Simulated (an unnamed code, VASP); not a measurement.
Given: the input of a run of VASP 6.6.1 on Fe2O3.

The input INCAR:

```
PREC = Accurate
ENCUT = 600
EDIFF = 1E-7
ISMEAR = -1
SIGMA = 0.05
LREAL = F
LASPH = T
NELM = 200
ALGO = Normal
ISIF = 3
LWAVE = F
LCHARG = F
ISPIN = 2
MAGMOM = 3 3 3 3 0 0 0 0 0 0
LORBIT = 11
LMAXMIX = 4
GGA = PE
IBRION = 2
NSW = 60
EDIFFG = -0.01
GGA_COMPAT = F
NELMIN = 4
KPAR = 4
```

File KPOINTS:

```
Automatic mesh
0
Gamma
  7 7 7
```

The input POSCAR:

```
Fe2O3
1.0
    2.5190000000      1.4543453281      4.5906666667
   -2.5190000000      1.4543453281      4.5906666667
    0.0000000000     -2.9086906562      4.5906666667
Fe O
4 6
Direct
    0.3553000000      0.3553000000      0.3553000000
    0.1447000000      0.1447000000      0.1447000000
    0.6447000000      0.6447000000      0.6447000000
    0.8553000000      0.8553000000      0.8553000000
    0.5559000000      0.2500000000      0.9441000000
    0.2500000000      0.9441000000      0.5559000000
    0.9441000000      0.5559000000      0.2500000000
    0.4441000000      0.7500000000      0.0559000000
    0.7500000000      0.0559000000      0.4441000000
    0.0559000000      0.4441000000      0.7500000000
```

Potentials or basis: VASP PAW PBE potentials, release 64 (Fe, O).

Launch:

```console
$ cat potpaw_PBE.64/Fe/POTCAR potpaw_PBE.64/O/POTCAR > POTCAR
$ mpirun -np 4 vasp_std > vasp.out
```

**Question.** Translate it to the unnamed code. Potentials there: unnamed-code PAW.

**Answer.** As run (the cutoff follows the program's own potentials):

File input.yaml:

```yaml
crystal:
  lattice:
    - [2.519, 1.4543453281, 4.5906666667]
    - [-2.519, 1.4543453281, 4.5906666667]
    - [0.0, -2.9086906562, 4.5906666667]
  atoms:
    - { symbol: Fe, position: [0.3553, 0.3553, 0.3553], spin: 3.0 }
    - { symbol: Fe, position: [0.1447, 0.1447, 0.1447], spin: 3.0 }
    - { symbol: Fe, position: [0.6447, 0.6447, 0.6447], spin: 3.0 }
    - { symbol: Fe, position: [0.8553, 0.8553, 0.8553], spin: 3.0 }
    - { symbol: O, position: [0.5559, 0.25, 0.9441] }
    - { symbol: O, position: [0.25, 0.9441, 0.5559] }
    - { symbol: O, position: [0.9441, 0.5559, 0.25] }
    - { symbol: O, position: [0.4441, 0.75, 0.0559] }
    - { symbol: O, position: [0.75, 0.0559, 0.4441] }
    - { symbol: O, position: [0.0559, 0.4441, 0.75] }
hamiltonian:
  xc: pbe
  pseudopotentials: { kind: paw }
magnetization:
  spin_polarized: true
kpoints:
  mp_grid: { grid: [7, 7, 7] }
scf:
  occupations: { method: fermi_dirac, width: 0.05 }
output:
  forces: true
  stress: true
  eigenvalues: true
relax:
  f_tol: 0.01
  max_steps: 40
  cell: { stress_tol: 0.05 }
```

Potentials or basis: unnamed-code PAW.

Run with:

```sh
$ dft run input.yaml --threads 4 --pin off --max-ram 11264MiB --backend cpu --events-out ev --progress --plain --runs-dir out
```

Both were run:

|  | VASP | unnamed code | unnamed code less VASP |
| --- | --- | --- | --- |
| gap on the k mesh at the Fermi level, each at its own relaxed structure (eV) | none | none | - |
| net moment per atom (μB) | 0.40 | 0.40 | 0.000 |
| size of the moment on the site where the two differ most (μB) | 0.94 | 0.86 | -0.081 |
| relaxed volume (Å³/atom) | 8.79 | 8.75 | -0.038 |
| relaxed length of the cell vector where the two differ most in proportion (Å) | 5.227 | 5.222 | -0.0049 |

Site moments also hang on the region over which each program counts them. A gap of «none» marks a metal or a gap that the smearing closes. VASP's potentials hold 68 valence electrons a cell and the unnamed code's 100, so a difference there can come from the potentials and not from the codes.

Noted on the unnamed code's run: the plane-wave basis is chosen anew once the cell has moved, so the energies of steps on either side of that aren't comparable.

Run times:

|  | VASP | unnamed code |
| --- | --- | --- |
| wall time | not given | 209 s |
| run on | 4 cores (one MPI rank each) | 4 threads |
| processor | Intel Xeon 6975P-C (Granite Rapids) | Arm Neoverse V1 |
| launch command | `mpirun -np 4 vasp_std > vasp.out` | `dft run input.yaml --threads 4 --pin off --max-ram 11264MiB --backend cpu --events-out ev --progress --plain --runs-dir out` |

Each run was timed once on a shared host, so it is rough. The unnamed code's time covers its whole relaxation, of 13 steps. The unnamed code was a development build. These times show the scale of the cost.
